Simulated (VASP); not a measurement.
Crystal: SnSe2.

```xyz
3
Lattice="0.0000 3.4069 3.4069 3.4069 0.0000 3.4069 3.4069 3.4069 0.0000" Properties=species:S:1:pos:R:3 pbc="T T T"
Sn    0.0000    0.0000    0.0000
Se    1.7034    1.7034    1.7034
Se    5.1103    5.1103    5.1103
```

Base run:

* Program: VASP 6.6.1
* Functional: PBE
* Potentials or basis: VASP PAW PBE potentials, release 64 (Sn_d, Se)
* Cutoff: 500 eV
* k mesh: 6 × 6 × 6
* Occupations: fermi-dirac, width 0.02 eV
* Spin: no spin polarisation

Its results: band gap on the k mesh zero (bands 13 and 14 overlap by 1.76 eV); pressure 1.6 GPa.

Problem. The run is repeated on the same cell with these changes: functional from PBE to r2SCAN; cutoff from 500 eV to 550 eV. What comes out?

Solution. Band gap on the k mesh zero (bands 13 and 14 overlap by 1.82 eV); pressure 0.0 GPa.

Caveats: the structure was generated, so it needn't be the stable form of SnSe2; spin-orbit coupling is left out, which moves the levels of the heavy elements; the PAW data sets were made with another functional, which shifts forces and pressure a little (at least some runs).

Wall time of the runs with 3 atoms in the input: PBE single point, 30 s on one MPI rank of Intel Xeon 8481C; r2SCAN single point, 2.2 min on one MPI rank of Intel Xeon (Emerald Rapids). Launch command: `mpirun -np 1 vasp_std > vasp.out`. Each time covers all that its run computed. The hosts were shared with other jobs, which can slow a run.
